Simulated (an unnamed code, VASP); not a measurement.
# Two plane-wave programs on Rh

```
CELL_PARAMETERS angstrom
2.72037 0.00000 0.00000
-1.36019 2.35591 0.00000
0.00000 0.00000 4.39838
ATOMIC_POSITIONS crystal
Rh 0.00000 0.00000 0.00000
Rh 0.33333 0.66667 0.50000
```

Alike in both runs: functional PBE; k mesh 12 × 12 × 4; occupations gaussian, width 0.1 eV; no spin polarisation.

The unnamed code relaxed the structure, and its values are those at the end. VASP's run is a single point on that final structure, the one shown.

|  | VASP | unnamed code |
| --- | --- | --- |
| version | VASP 6.6.1 | unnamed code |
| potentials or method | VASP PAW PBE potentials, release 64 (Rh_pv) | scalar-relativistic, plane waves, PAW |
| plane-wave cutoff (eV) | 520 | 420 |
| valence electrons in the cell | 30 | 34 |

```csv
,VASP,unnamed code,unnamed code less VASP
gap on the k mesh at the Fermi level (eV),none,none,-
pressure (GPa),-0.4,-0.4,-0.02
```

A gap of «none» marks a metal or a gap that the smearing closes. With one functional, cell and mesh, what is left measures potentials, basis and numerics. VASP's potentials hold 30 valence electrons a cell and the unnamed code's 34, so a difference there can come from the potentials and not from the codes.

Cost of the runs:

- unnamed code: 24 s of wall time on 1 thread of an Intel Xeon at 2.5 GHz (Skylake/Cascade Lake), started by `dft run input.yaml --threads 1 --pin off --max-ram 2560MiB --backend cpu --events-out ev --progress --plain --runs-dir out`.

Each time is that of a single run on a shared host, so it is rough. The unnamed code's time covers its whole relaxation, of 4 steps. The unnamed code was a development build. These times show the scale of the cost.
